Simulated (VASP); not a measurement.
Set up this calculation in VASP 6.6.1, as the native input.

```yaml
Task: single point
Functional: PBE
Dispersion: D3(BJ)
Potentials_or_basis: VASP PAW PBE potentials, release 64 (Sn_d, O)
Cutoff: 520 eV
k_mesh: 8 × 8 × 1
Occupations: gaussian, width 0.01 eV
Spin: no spin polarisation
Dipole_correction: yes
Further_INCAR_settings: ALGO = Normal; EDIFF = 1e-06; NBANDS = 28; NELMDL = -8
```

The structure of SnO lies in POSCAR:

```
SnO
1.0
    4.8020000000      0.0000000000      0.0000000000
    0.0000000000      4.8020000000      0.0000000000
    0.0000000000      0.0000000000     30.0000000000
Sn O
2 2
Direct
    0.0000000000      0.0000000000      0.5000000000
    0.5000000000      0.5000000000      0.5000000000
    0.0000000000      0.5000000000      0.5126500000
    0.5000000000      0.0000000000      0.4873500000
```

These files were run (other wordings do the same):

INCAR

```
PREC = Accurate
ENCUT = 520
EDIFF = 1E-6
ISMEAR = 0
SIGMA = 0.01
LREAL = False
LASPH = True
NELM = 120
ALGO = Normal
ISIF = 2
LWAVE = False
LCHARG = False
LDIPOL = True
IDIPOL = 3
DIPOL = 0.5 0.5 0.500
GGA = PE
IVDW = 12
NBANDS = 28
GGA_COMPAT = False
NELMDL = -8
```

KPOINTS

```
Automatic mesh
0
Gamma
  8 8 1
```

Potentials or basis: VASP PAW PBE potentials, release 64 (Sn_d, O).

The run is started by

```bash
$ cat potpaw_PBE.64/Sn_d/POTCAR potpaw_PBE.64/O/POTCAR > POTCAR
$ mpirun -np 1 vasp_std > vasp.out
```

It gave:

```
Largest force              : 0.148 eV/Å
Band gap on the k mesh     : 0.20 eV (least direct gap 0.49 eV)
Dispersion energy per atom : -0.092 eV
```

Caveat: semilocal functionals underestimate gaps, and a narrow one can read as zero; spin-orbit coupling is left out, which moves the levels of the heavy elements.

Wall time 14 min on 1 thread of Oxide Virtual Turin-like Processor, with other jobs on the host, peak memory 0.68 GiB.
